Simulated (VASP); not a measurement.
Crystal: FeCu.

```xyz
2
Lattice="1.4383 -1.9879 0.0000 1.4383 1.9879 0.0000 0.0000 0.0000 4.1381" Properties=species:S:1:pos:R:3 pbc="T T T"
Fe    0.0000    0.0000    0.0000
Cu    1.4383    0.0000    2.0691
```

Base run:

- Program: VASP 6.6.1
- Functional: r2SCAN
- Potentials or basis: VASP PAW PBE potentials, release 64 (Fe, Cu)
- Cutoff: 520 eV
- k mesh: 18 × 18 × 10
- Occupations: gaussian, width 0.1 eV
- Spin: no spin polarisation

Its results: band gap on the k mesh zero (an odd number of electrons rules out a gap without spin polarisation); pressure -15.8 GPa.

Question: The run is repeated on the same cell with these changes: functional from r2SCAN to PBE; further incar settings from ALGO = Normal; EDIFF = 1e-06; NBANDS = 16 to ALGO = Fast; EDIFF = 1e-06; NBANDS = 16. What comes out?

Answer: Band gap on the k mesh zero (an odd number of electrons rules out a gap without spin polarisation); pressure -9.2 GPa.

Caveats: the cell stands under tension; the run has no spin polarisation; the PAW data sets were made with another functional, which shifts forces and pressure a little (at least some runs).

Wall-clock times with 2 atoms in the input: PBE single point, 4.5 min; r2SCAN single point, 18 min. They ran on one MPI rank of Intel Xeon 8259CL. Launch command: `mpirun -np 1 vasp_std > vasp.out`. Each time covers all that its run computed. The hosts were shared, so the times are rough.
